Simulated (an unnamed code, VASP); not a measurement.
Two plane-wave programs on HfAl2N3

```xyz
12
Lattice="3.2501 0.0000 0.0000 -1.6250 2.8146 0.0000 0.0000 0.0000 15.9872" Properties=species:S:1:pos:R:3 pbc="T T T"
Hf    1.6250    0.9382    8.0052
Hf    0.0000    1.8764    0.0116
Al    1.6250    0.9382    2.7661
Al    1.6250    0.9382   13.1987
Al    0.0000    1.8764    5.2051
Al    0.0000    1.8764   10.7597
N     1.6250    0.9382    4.7024
N     1.6250    0.9382   10.2381
N     1.6250    0.9382   15.1263
N     0.0000    1.8764    2.2445
N     0.0000    1.8764    7.1327
N     0.0000    1.8764   12.6960
```

Alike in both runs: functional PBE; k mesh 12 × 12 × 4; occupations gaussian, width 0.1 eV; no spin polarisation.

The unnamed code relaxed the structure, and its values are those at the end. VASP's run is a single point on that final structure, the one shown.

```csv
,VASP,unnamed code
version,VASP 6.6.1,unnamed code
potentials or method,"VASP PAW PBE potentials, release 64 (Hf_pv, Al, N)","scalar-relativistic, plane waves, PAW"
plane-wave cutoff (eV),520,420
valence electrons in the cell,62,94
```

|  | VASP | unnamed code | unnamed code less VASP |
| --- | --- | --- | --- |
| gap on the k mesh at the Fermi level (eV) | none | none | - |
| pressure (GPa) | -0.5 | 0.0 | +0.52 |
| rms of the force components (eV/Å) | 0.018 | 0.000 | -0.0181 |

A gap of «none» marks a metal or a gap that the smearing closes. VASP's potentials hold 62 valence electrons a cell and the unnamed code's 94, so a difference there can come from the potentials and not from the codes.

Spin-orbit coupling is off throughout.

Cost of the runs:

|  | unnamed code | VASP |
| --- | --- | --- |
| wall time | 8.0 min | not given |
| run on | 1 thread | 1 core |
| processor | Intel Xeon at 2.5 GHz (Skylake/Cascade Lake) | AMD EPYC 7R13 (Zen 3) |
| launch command | `dft run input.yaml --threads 1 --pin off --max-ram 2560MiB --backend cpu --events-out ev --progress --plain --runs-dir out` | `mpirun -np 1 vasp_std > vasp.out` |

Each run was timed once on a host shared with other jobs, which can slow it. The unnamed code's time covers its whole relaxation, of 6 steps. The unnamed code was a development build.
